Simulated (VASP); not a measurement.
Runs of VASP 6.6.1 on MgO. The structure is that of space group Fm-3m (No. 225), or close to it. The cells are those of the table. 

| task | cell | k mesh | smearing | gap on the mesh (eV) | pressure (GPa) |
| --- | --- | --- | --- | --- | --- |
| single point | a = 2.909 Å, angles 60.0°, 2 atoms | 8 × 8 × 8 | gaussian 0.1 eV | 5.36 | 12.7 |
| relaxation of cell and atoms | relaxed to 15 GPa from a = 2.950 Å, angles 60.0°, 2 atoms | 10 × 10 × 10 | gaussian 0.01 eV | 5.47 | 15.0 |
| relaxation of cell and atoms | relaxed from a = 2.980 Å, angles 60.0°, 2 atoms | 12 × 12 × 12 | gaussian 0.01 eV | 4.66 | 0.0 |
| relaxation of cell and atoms | relaxed to 4.3 GPa from a = 2.955 Å, angles 60.0°, 2 atoms | 10 × 10 × 10 | gaussian 0.01 eV | 4.91 | 4.3 |
| single point | a = 2.955 Å, angles 60.0°, 2 atoms | 8 × 8 × 8 | gaussian 0.1 eV | (a) | (b) |
| single point | a = 2.909 Å, angles 60.0°, 2 atoms | 10 × 10 × 10 | gaussian 0.02 eV | 5.36 | 12.7 |
| relaxation of cell and atoms | relaxed to 4.3 GPa from a = 2.982 Å, angles 60.0°, 2 atoms | 8 × 8 × 8 | gaussian 0.1 eV | 4.92 | 4.3 |

Alike in all rows: level PBEsol; potentials or basis VASP PAW PBE potentials, release 64 (Mg, O); no spin polarisation; cutoff (eV) 600.

Question: Estimate the missing entries.

Answer: (a) 4.87; (b) 3.5.

Caveats: the PAW data sets were made with another functional, which shifts forces and pressure a little; the cell stands under pressure (at least some runs); the cell is relaxed towards a set pressure, so the run minimises the enthalpy, not the energy (at least some runs).

A k mesh can miss the band edges.

Wall time of the runs with 2 atoms in the input: PBEsol single point (3 runs), 6.3 to 10 s each; PBEsol cell relaxation (4 runs), 13 to 44 s each. They ran on one MPI rank of various Intel Xeon processors. Launch command: `mpirun -np 1 vasp_std > vasp.out`. The times give a sense of scale, and aren't a controlled comparison. The hosts were shared with other jobs, which can slow a run.
